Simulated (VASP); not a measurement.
Set up this calculation in VASP 6.6.1, as the native input.

```
Task                   : single point
Functional             : PBEsol
Potentials or basis    : VASP PAW PBE potentials, release 64 (Al, O, H)
Cutoff                 : 520 eV
k mesh                 : 1 × 1 × 1
Occupations            : gaussian, width 0.03 eV
Spin                   : no spin polarisation
Dipole correction      : no
Further INCAR settings : LREAL = Auto; ALGO = Normal; EDIFF = 1e-06; NBANDS = 185; NELMDL = -8
```

The structure of Al24H2O37 lies in POSCAR:

```
Al24H2O37
1.0
    9.5180000000      0.0000000000      0.0000000000
   -4.7590000000      8.2428300000      0.0000000000
    0.0000000000      0.0000000000     21.5063460000
Al O H
24 37 2
Direct
    0.0000000000      0.0000000000      0.2169200000
    0.3350294500      0.1686448600      0.3046078500
   -0.0002307000     -0.0002442800      0.3590500500
    0.3333330000      0.1666670000      0.1162450000
    0.1666670000      0.3333330000      0.1941760000
    0.1691957600      0.3343490900      0.3168068800
    0.0000000000      0.5000000000      0.2169200000
    0.3347541100      0.6652833600      0.3045183800
    0.0000318100      0.4993669600      0.3581000800
    0.3333330000      0.6666670000      0.1162450000
    0.1666670000      0.8333330000      0.1941760000
    0.1666564500      0.8331687600      0.3176956800
    0.5000000000      0.0000000000      0.2169200000
    0.8331215100      0.1666643800      0.3057857200
    0.5005904000      0.0002060600      0.3591246500
    0.8333330000      0.1666670000      0.1162450000
    0.6666670000      0.3333330000      0.1941760000
    0.6650839500      0.3344579500      0.3174078300
    0.5000000000      0.5000000000      0.2169200000
    0.8306870800      0.6656618100      0.3052827900
    0.5000349600      0.4999716800      0.3766739400
    0.8333330000      0.6666670000      0.1162450000
    0.6666670000      0.8333330000      0.1941760000
    0.6663041000      0.8314460700      0.3167670700
    0.1531200000      0.0000000000      0.1552100000
    0.0000000000      0.1531200000      0.1552100000
    0.3468800000      0.3468800000      0.1552100000
    0.4946970600      0.1754503800      0.3589934600
    0.3277531600      0.3214191300      0.3571455900
    0.1809828100      0.0057665500      0.3586787700
    0.0106604300      0.3361577200      0.2592681400
    0.1645901200      0.1758686700      0.2581393200
    0.3209058600      0.4878231700      0.2568563300
    0.1531200000      0.5000000000      0.1552100000
    0.0000000000      0.6531200000      0.1552100000
    0.3468800000      0.8468800000      0.1552100000
    0.4952605200      0.6730326000      0.3571115900
    0.3252289700      0.8186837900      0.3588994300
    0.1818066100      0.5045204500      0.3603272700
    0.0114232200      0.8353834900      0.2585113000
    0.1644796000      0.6748720500      0.2589261000
    0.3240690400      0.9881793100      0.2585262100
    0.6531200000      0.0000000000      0.1552100000
    0.5000000000      0.1531200000      0.1552100000
    0.8468800000      0.3468800000      0.1552100000
    0.9970227100      0.1767856700      0.3591585700
    0.8234257200      0.3194453100      0.3588679100
    0.6804868200      0.0035162700      0.3588851300
    0.5124150400      0.3334856800      0.2568157500
    0.6646286800      0.1749854600      0.2587224400
    0.8242925000      0.4890365600      0.2586603200
    0.6531200000      0.5000000000      0.1552100000
    0.5000000000      0.6531200000      0.1552100000
    0.8468800000      0.8468800000      0.1552100000
    0.9943392500      0.6747977600      0.3586742400
    0.8240487200      0.8190564800      0.3589722200
    0.6773319600      0.5049906400      0.3587107400
    0.5112576400      0.8354389600      0.2581357900
    0.6667804000      0.6788039000      0.2567901300
    0.8252951000      0.9900208800      0.2587531800
    0.4240100600      0.5009730200      0.4619567700
    0.3912028500      0.5817496900      0.4523002900
    0.3224098800      0.3967465100      0.4608120800
```

The input as run:

INCAR

```
PREC = Accurate
ENCUT = 520
EDIFF = 1E-6
ISMEAR = 0
SIGMA = 0.03
LREAL = Auto
LASPH = True
NELM = 120
ALGO = Normal
ISIF = 2
LWAVE = False
LCHARG = False
GGA = PS
NBANDS = 185
GGA_COMPAT = False
NELMDL = -8
```

KPOINTS

```
regular mesh
0
Gamma
  1 1 1
```

Potentials or basis: VASP PAW PBE potentials, release 64 (Al, O, H).

Launch:

```bash
$ cat potpaw_PBE.64/Al/POTCAR potpaw_PBE.64/O/POTCAR potpaw_PBE.64/H/POTCAR > POTCAR
$ mpirun -np 1 vasp_gam > vasp.out
```

Results of the run:

```yaml
Largest_force: 6.715 eV/Å
```

Caveat: the k points lie up to 0.76 Å⁻¹ apart; there is no dipole correction, which matters where the two faces differ; the PAW data sets were made with another functional, which shifts forces and pressure a little.

Run time: 19 min on 1 thread of Oxide Virtual Turin-like Processor (shared host), peak memory 1.4 GiB.
